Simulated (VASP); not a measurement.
# La4YO (F-43m) in VASP: further runs

The runs below take La4YO through single point, with PBE.

Everything below comes from runs of VASP 6.6.1. Logs are shortened: lines on timing, memory, paths and dates and some standing lists are left out, and cuts for length are marked.

## (1) The cell of the first run

The structure is cubic, space group F-43m (No. 216). Conventional cell: a = 9.245 Å, b = 9.245 Å, c = 9.245 Å, α = 90.00°, β = 90.00°, γ = 90.00°. Within 4.3 Å of La (site symmetry 3m) lie 6 La at 3.27 Å and 3 Y at 3.83 Å and 3 O at 3.83 Å. Within 5.0 Å of Y (site symmetry -43m) lie 12 La at 3.83 Å and 4 O at 4.00 Å. O (site symmetry -43m) has 12 La at 3.83 Å and 4 Y at 4.00 Å within 5.0 Å.

The cell was generated, and may not be a known phase.

## (2) Single point, PBE

File INCAR:

```
PREC = Accurate
ENCUT = 600
EDIFF = 1E-6
ISMEAR = 0
SIGMA = 0.2
LREAL = F
LASPH = T
NELM = 200
ALGO = Normal
ISIF = 2
LWAVE = F
LCHARG = F
GGA = PE
NBANDS = 40
GGA_COMPAT = F
LMAXMIX = 6
```

File KPOINTS:

```
Automatic mesh
0
Gamma
  4 4 4
```

File POSCAR:

```
La4YO
1.0
    0.0000000000      4.6226243545      4.6226243545
    4.6226243545      0.0000000000      4.6226243545
    4.6226243545      4.6226243545      0.0000000000
La Y O
4 1 1
Direct
    0.1249481753      0.6250172749      0.6250172749
    0.6250172749      0.6250172749      0.6250172749
    0.6250172749      0.1249481753      0.6250172749
    0.6250172749      0.6250172749      0.1249481753
    0.0000000000      0.0000000000      0.0000000000
    0.2500000000      0.2500000000      0.2500000000
```

Potentials or basis: VASP PAW PBE potentials, release 64 (La, Y_sv, O).

Command:

```
cat potpaw_PBE.64/La/POTCAR potpaw_PBE.64/Y_sv/POTCAR potpaw_PBE.64/O/POTCAR > POTCAR
mpirun -np 1 vasp_std > vasp.out
```

OUTCAR:

```text
PREC = Accurate
   ENCUT = 600
   EDIFF = 1E-6
   ISMEAR = 0
   LREAL = F
   LASPH = T
   NELM = 200
   ISIF = 2
   GGA = PE

 ion  position               nearest neighbor table
   1  0.125  0.625  0.625-   2 3.27   3 3.27   4 3.27   2 3.27   4 3.27   3 3.27   5 3.83   5 3.83
                             5 3.83
   2  0.625  0.625  0.625-   1 3.27   3 3.27   4 3.27   4 3.27   3 3.27   1 3.27   5 3.83   5 3.83
                             5 3.83
   3  0.625  0.125  0.625-   1 3.27   2 3.27   4 3.27   4 3.27   2 3.27   1 3.27   5 3.83   5 3.83
                             5 3.83
   4  0.625  0.625  0.125-   1 3.27   2 3.27   3 3.27   2 3.27   3 3.27   1 3.27   5 3.83   5 3.83
                             5 3.83
   5  0.000  0.000  0.000-   1 3.83   3 3.83   4 3.83   2 3.83   2 3.83   2 3.83   1 3.83   4 3.83
                             3 3.83   1 3.83   3 3.83   4 3.83
   6  0.250  0.250  0.250-

  LATTYP: Found a face centered cubic cell.
 ALAT       =     9.2452487090

  Lattice vectors:

 A1 = (   0.0000000000,   4.6226243545,   4.6226243545)
 A2 = (   4.6226243545,   0.0000000000,   4.6226243545)
 A3 = (   4.6226243545,   4.6226243545,   0.0000000000)

Analysis of symmetry for initial positions (statically):
=====================================================================
 Subroutine PRICEL returns:
 Original cell was already a primitive cell.

 Routine SETGRP: Setting up the symmetry group for a
 face centered cubic supercell.

 Subroutine GETGRP returns: Found 24 space group operations
 (whereof 24 operations were pure point group operations)
 out of a pool of 48 trial point group operations.

The static configuration has the point symmetry T_d .

Analysis of symmetry for dynamics (positions and initial velocities):
=====================================================================
 Subroutine PRICEL returns:
 Original cell was already a primitive cell.

 Routine SETGRP: Setting up the symmetry group for a
 face centered cubic supercell.

 Subroutine GETGRP returns: Found 24 space group operations
 (whereof 24 operations were pure point group operations)
 out of a pool of 48 trial point group operations.

The dynamic configuration has the point symmetry T_d .

 Subroutine INISYM returns: Found 24 space group operations
 (whereof 24 operations are pure point group operations),
 and found     1 'primitive' translations

----------------------------------------------------------------------------------------

                                     Primitive cell

  volume of cell :     197.5585

  direct lattice vectors                    reciprocal lattice vectors
     0.000000000  4.622624355  4.622624355    -0.108163667  0.108163667  0.108163667
     4.622624355  0.000000000  4.622624355     0.108163667 -0.108163667  0.108163667
     4.622624355  4.622624355  0.000000000     0.108163667  0.108163667 -0.108163667

  length of vectors
     6.537378056  6.537378056  6.537378056     0.187344966  0.187344966  0.187344966

  position of ions in fractional coordinates (direct lattice)
     0.124948175  0.625017275  0.625017275
     0.625017275  0.625017275  0.625017275
     0.625017275  0.124948175  0.625017275
     0.625017275  0.625017275  0.124948175
     0.000000000  0.000000000  0.000000000
     0.250000000  0.250000000  0.250000000

  ion indices of the primitive-cell ions
   primitive index   ion index
                 1           1
                 2           2
                 3           3
                 4           4
                 5           5
                 6           6

----------------------------------------------------------------------------------------

 KPOINTS: Automatic mesh

Automatic generation of k-mesh.
 Grid dimensions read from file:
 generate k-points for:    4    4    4

 Generating k-lattice:

  Cartesian coordinates                     Fractional coordinates (reciprocal lattice)
    -0.027040917  0.027040917  0.027040917     0.250000000  0.000000000  0.000000000
     0.027040917 -0.027040917  0.027040917     0.000000000  0.250000000  0.000000000
     0.027040917  0.027040917 -0.027040917     0.000000000  0.000000000  0.250000000

  Length of vectors
     0.046836242  0.046836242  0.046836242

  Shift w.r.t. Gamma in fractional coordinates (k-lattice)
     0.000000000  0.000000000  0.000000000

 Subroutine IBZKPT returns following result:
 ===========================================

 Found      8 irreducible k-points:

 Following reciprocal coordinates:
            Coordinates               Weight
  0.000000  0.000000  0.000000      1.000000
  0.250000  0.000000  0.000000      8.000000
  0.500000  0.000000  0.000000      4.000000
  0.250000  0.250000  0.000000      6.000000
  0.500000  0.250000  0.000000     24.000000
 -0.250000  0.250000  0.000000     12.000000
  0.500000  0.500000  0.000000      3.000000
 -0.250000  0.500000  0.250000      6.000000
   k-points           NKPTS =      8   k-points in BZ     NKDIM =      8   number of bands    NBANDS=     40
   number of dos      NEDOS =    301   number of ions     NIONS =      6
   total plane-waves  NPLWV = 157464
   dimension x,y,z NGX =    54 NGY =   54 NGZ =   54
   dimension x,y,z NGXF=   108 NGYF=  108 NGZF=  108
   ions per type =               4   1   1
   NGX,Y,Z   is equivalent  to a cutoff of  13.73, 13.73, 13.73 a.u.
   NGXF,Y,Z  is equivalent  to a cutoff of  27.46, 27.46, 27.46 a.u.
 SYSTEM =  unknown system
   PREC   = accura    normal or accurate (medium, high low for compatibility)
   ISTART =      0    job   : 0-new  1-cont  2-samecut
   ICHARG =      2    charge: 1-file 2-atom 10-const
   ISPIN  =      1    spin polarized calculation?
   LNONCOLLINEAR =      F non collinear calculations
   LSORBIT =      F    spin-orbit coupling
   LASPH  =      T    aspherical Exc in radial PAW
   ENCUT  =  600.0 eV  44.10 Ry    6.64 a.u.  13.06 13.06 13.06*2*pi/ulx,y,z
   NELM   =    200;   NELMIN=  2; NELMDL= -5     # of ELM steps
   EDIFF  = 0.1E-05   stopping-criterion for ELM
   LREAL  =      F    real-space projection
   EDIFFG = 0.1E-04   stopping-criterion for IOM
   NSW    =      0    number of steps for IOM
   IBRION =     -1    ionic relax: 0-MD 1-quasi-New 2-CG
   NFREE  =      0    steps in history (QN), initial steepest desc. (CG)
   ISIF   =      2    stress and relaxation
   ISYM   =      2    0-nonsym 1-usesym 2-fastsym
   POTIM  = 0.5000    time-step for ionic-motion
   TEBEG  =    0.0;   TEEND  =   0.0 temperature during run
   PSTRESS=    0.0 pullay stress
   NELECT =      61.0000    total number of electrons
   NUPDOWN=      -1.0000    fix difference up-down
   EMIN   =  10.00;   EMAX   =-10.00  energy-range for DOS
   EFERMI =   0.00;   METHOD = LEGACY
   ISMEAR =     0;   SIGMA  =   0.20  broadening in eV -4-tet -1-fermi 0-gaus
   EFERMI_NEDOS =   21; number of points for ismear=-14 and -15
   IALGO  =     38    algorithm
   IMIX   =      4    mixing-type and parameters
     AMIX     =   0.40;   BMIX     =  1.00
     AMIX_MAG =   1.60;   BMIX_MAG =  1.00
  volume/ion in A,a.u.               =      32.93       222.20
  Fermi-wavevector in a.u.,A,eV,Ry     =   1.106504  2.090989 16.658297  1.224350
  Thomas-Fermi vector in A             =   2.243005
   LORBIT       =      0    0 simple, 1 ext, 2 COOP (PROOUT), +10 PAW based schemes
   GGA     = PE    functional components
   LHFCALC =     F    Hartree Fock is set to
   AEXX    =    0.0000 exact exchange contribution
   IVDW    =     0    specifies the selected vdW correction
   LEPSILON=     F    determine dielectric tensor
   LRPA    =     F    only Hartree local field effects (RPA)
 non-spin polarized calculation
 Gauss-broadening in eV      SIGMA  =   0.20
  energy-cutoff  :      600.00
  volume of cell :      197.56
 maximum number of plane-waves:      6620
 NGX is ok and might be reduce to    54

 number of electron      61.0000001 magnetization

 Free energy of the ion-electron system (eV)
  ---------------------------------------------------
  ext. energy  EPLUGINS =         0.00000000
  ---------------------------------------------------
  free energy    TOTEN  =       -27.80338734 eV

  energy without entropy =      -27.55886279  energy(sigma->0) =      -27.68112507

 E-fermi :   6.0942     XC(G=0):  -9.2609

 val. band max:        6.0878669651   @ k =  -0.2500   0.2500   0.0000
 cond. band min:       6.1585460151   @ k =   0.2500   0.2500   0.0000
 fundamental gap:      0.0706790500
 Fermi energy:         6.0941826676

 k-point     1 :       0.0000    0.0000    0.0000
  band No.  band energies     occupation
      1     -37.1302      2.00000
      2     -26.8784      2.00000
      3     -26.3218      2.00000
      4     -26.3218      2.00000
      5     -26.3218      2.00000
      6     -17.0863      2.00000
[... 32 lines left out ...]
     39       7.6425      0.00000
     40       7.6425      0.00000

 k-point     2 :       0.2500    0.0000    0.0000
  band No.  band energies     occupation
      1     -37.1302      2.00000
      2     -26.8244      2.00000
      3     -26.3854      2.00000
      4     -26.3223      2.00000
      5     -26.3223      2.00000
      6     -17.0865      2.00000
[... 32 lines left out ...]
     39       7.6868      0.00000
     40       7.7934      0.00000

 k-point     3 :       0.5000    0.0000    0.0000
  band No.  band energies     occupation
      1     -37.1302      2.00000
      2     -26.7478      2.00000
      3     -26.4715      2.00000
      4     -26.3228      2.00000
      5     -26.3228      2.00000
      6     -17.0867      2.00000
[... 165 lines left out ...]
  band No.  band energies     occupation
      1     -37.1302      2.00000
      2     -26.6171      2.00000
      3     -26.6071      2.00000
      4     -26.3239      2.00000
      5     -26.3239      2.00000
      6     -17.0858      2.00000
[... 32 lines left out ...]
     39       7.5556      0.00000
     40       7.7388      0.00000

 k-point     8 :      -0.2500    0.5000    0.2500
  band No.  band energies     occupation
      1     -37.1302      2.00000
      2     -26.6171      2.00000
      3     -26.6071      2.00000
      4     -26.3239      2.00000
      5     -26.3238      2.00000
      6     -17.0861      2.00000
[... 32 lines left out ...]
     39       7.4547      0.00000
     40       7.6551      0.00000

------------------------ aborting loop because EDIFF is reached ----------------------------------------

  FORCE on cell =-STRESS in cart. coord.  units (eV):
  Direction    XX          YY          ZZ          XY          YZ          ZX
  --------------------------------------------------------------------------------------
  -------------------------------------------------------------------------------------
  Total        0.2071180      0.2071180      0.2071180      0.0000000      0.0000000     -0.0000000
  in kB        1.6797037      1.6797037      1.6797037      0.0000000      0.0000000     -0.0000000
  external PRESSURE =       1.6797037 kB  Pullay stress =       0.0000000 kB

 VOLUME and BASIS-vectors are now :
 -----------------------------------------------------------------------------
  energy-cutoff  :      600.00
  volume of cell :      197.56
      direct lattice vectors                 reciprocal lattice vectors
     0.000000000  4.622624355  4.622624355    -0.108163667  0.108163667  0.108163667
     4.622624355  0.000000000  4.622624355     0.108163667 -0.108163667  0.108163667
     4.622624355  4.622624355  0.000000000     0.108163667  0.108163667 -0.108163667

 POSITION                                       TOTAL-FORCE (eV/Angst)
 -----------------------------------------------------------------------------------
      5.77844      3.46681      3.46681         0.022288     -0.022288     -0.022288
      5.77844      5.77844      5.77844         0.022288      0.022288      0.022288
      3.46681      5.77844      3.46681        -0.022288      0.022288     -0.022288
      3.46681      3.46681      5.77844        -0.022288     -0.022288      0.022288
      0.00000      0.00000      0.00000        -0.000000     -0.000000     -0.000000
      2.31131      2.31131      2.31131        -0.000000     -0.000000     -0.000000
 -----------------------------------------------------------------------------------
    total drift:                               -0.000000     -0.000000     -0.000000

  FREE ENERGIE OF THE ION-ELECTRON SYSTEM (eV)
  ---------------------------------------------------
  free  energy   TOTEN  =       -27.8033873442 eV

  energy  without entropy=      -27.5588627900  energy(sigma->0) =      -27.68112507
```

Run time: 5.9 min. Hardware: 1 thread of Intel Xeon 8481C, shared host; peak memory 0.46 GiB.

What came out:

| Property | Result |
| --- | --- |
| Free energy | -27.8034 eV |
| Pressure | 0.2 GPa |
| Largest force | 0.039 eV/Å |
| Band gap on the k mesh | zero (an odd number of electrons rules out a gap without spin polarisation) |

Forces in eV/Å, atoms in the order of the input:
```
La   0.022 -0.022 -0.022
La   0.022  0.022  0.022
La  -0.022  0.022 -0.022
La  -0.022 -0.022  0.022
Y    0.000  0.000  0.000
O    0.000  0.000  0.000
```

Caveat: spin-orbit coupling is left out, which moves the levels of the heavy elements.

(Part 1 of 2 ends here.)

The gap in the log of VASP goes by the Fermi energy; the results here count the filled bands.